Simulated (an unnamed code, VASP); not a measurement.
## CaTa2: VASP beside the unnamed code

INCAR

```
SYSTEM = CaTa2
  ALGO = Normal
  EDIFF = 1E-6
  EDIFFG = -0.04
  ENCUT = 600
  GGA = PE
  IBRION = 2
  ISIF = 3
  ISMEAR = 0
  LASPH = .TRUE.
  LCHARG = .FALSE.
  LREAL = .FALSE.
  LWAVE = .FALSE.
  NELM = 80
  NSW = 90
  PREC = Accurate
  SIGMA = 0.1
```

The input KPOINTS:

```
k-points
0
G
  6 6 4
  0 0 0
```

File POSCAR:

```
CaTa2
1.0
    3.9523704176      0.0000000000      0.0000000000
   -1.9761852088      3.4228531868      0.0000000000
    0.0000000000      0.0000000000      4.2675095871
Ca Ta
1 2
Direct
    0.0000000000      0.0000000000      0.0000000000
    0.3333333333      0.6666666667      0.5000000000
    0.6666666667      0.3333333333      0.5000000000
```

Input for the unnamed code:

```yaml
crystal:
  lattice:
    - [3.9523704176, 0.0, 0.0]
    - [-1.9761852088, 3.4228531868, 0.0]
    - [0.0, 0.0, 4.2675095871]
  atoms:
    - { symbol: Ca, position: [0.0, 0.0, 0.0] }
    - { symbol: Ta, position: [0.3333333333, 0.6666666667, 0.5] }
    - { symbol: Ta, position: [0.6666666667, 0.3333333333, 0.5] }
basis:
  ecutwfc: 420
kpoints:
  mp_grid: { grid: [6, 6, 4] }
hamiltonian:
  xc: pbe
scf:
  occupations: { method: gaussian, width: 0.1 }
  lower_state_search: "off"
output:
  forces: true
  stress: true
  eigenvalues: true
relax:
  adjacent_minimum: "off"
  f_tol: 0.04
  max_steps: 70
  cell: { stress_tol: 0.4 }
```

Alike in both runs: task relaxation of cell and atoms; functional PBE; k mesh 6 × 6 × 4; occupations gaussian, width 0.1 eV; no spin polarisation.

|  | VASP | unnamed code |
| --- | --- | --- |
| version | VASP 6.6.1 | unnamed code |
| potentials or method | VASP PAW PBE potentials, release 64 (Ca_sv, Ta_pv) | scalar-relativistic, plane waves, PAW |
| plane-wave cutoff (eV) | 600 | 420 |
| valence electrons in the cell | 32 | 36 |

|  | VASP | unnamed code | unnamed code less VASP |
| --- | --- | --- | --- |
| gap on the k mesh at the Fermi level, each at its own relaxed structure (eV) | none | none | - |
| relaxed volume (Å³/atom) | 21.50 | 21.44 | -0.059 |
| relaxed length of the cell vector where the two differ most in proportion (Å) | 4.954 | 4.945 | -0.0100 |

A gap of «none» marks a metal or a gap that the smearing closes. VASP's potentials hold 32 valence electrons a cell and the unnamed code's 36, so a difference there can come from the potentials and not from the codes.

The k mesh is coarse, so the values compare programs but aren't converged. Neither program's run includes spin-orbit coupling.

Run times:

|  | VASP | unnamed code |
| --- | --- | --- |
| wall time | not given | 13 s |
| run on | 1 core | 1 thread |
| processor | Intel Xeon Platinum 8259CL (Skylake/Cascade Lake) | Intel Xeon 6975P-C (Granite Rapids) |
| launch command | `mpirun -np 1 vasp_std > vasp.out` | `dft run input.yaml --threads 1 --pin off --max-ram 2560MiB --backend cpu --events-out ev --progress --plain --runs-dir out` |

Each run was timed once on a shared host, so it is rough. The unnamed code's time covers its whole relaxation, of 14 steps. The unnamed code was a development build.
